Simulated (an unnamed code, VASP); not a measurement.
# One calculation of BN, two programs

```
CELL_PARAMETERS angstrom
2.52278 0.00000 0.00000
-1.26139 2.18479 0.00000
0.00000 0.00000 4.17446
ATOMIC_POSITIONS crystal
B 0.66667 0.33333 0.99971
B 0.33333 0.66667 0.49971
N 0.66667 0.33333 0.62529
N 0.33333 0.66667 0.12529
```

Alike in both runs: functional LDA; k mesh 12 × 12 × 6; occupations gaussian, width 0.02 eV; no spin polarisation.

The unnamed code relaxed the structure, and its values are those at the end. VASP's run is a single point on that final structure, the one shown.

```csv
,VASP,unnamed code
version,VASP 6.6.1,unnamed code
potentials or method,"VASP PAW LDA potentials, release 64 (B_h, N_h), cutoff 910 eV","scalar-relativistic, plane waves, PAW"
valence electrons in the cell,16,16
```

The unnamed code gave:

```
gap on the k mesh at the Fermi level (eV) : 4.93
least direct gap on the mesh (eV)         : 8.29
rms of the force components (eV/Å)        : 0.001
```

Task: Which values does VASP return?

Result: gap on the k mesh at the Fermi level (eV): 4.91; least direct gap on the mesh (eV): 8.28; rms of the force components (eV/Å): 0.003.

LDA's correlation is that of Perdew and Zunger in VASP and of Perdew and Wang (1992) in the unnamed code.

Noted on VASP's run: the cutoff is short for stress, so the pressure is rough.

Time and hardware:

|  | unnamed code | VASP |
| --- | --- | --- |
| wall time | 7.8 s | not given |
| run on | 2 threads | 1 core |
| processor | AMD EPYC 7R43 (Zen 3) | AMD EPYC 9R45 (Zen 5) |
| launch command | `dft run input.yaml --threads 2 --pin off --max-ram 6144MiB --backend cpu --events-out ev --progress --plain --runs-dir out` | `mpirun -np 1 vasp_std > vasp.out` |

Each run was timed once on a host shared with other jobs, which can slow it. The unnamed code's time covers its whole relaxation, of 4 steps. The unnamed code was a development build. These times show the scale of the cost.
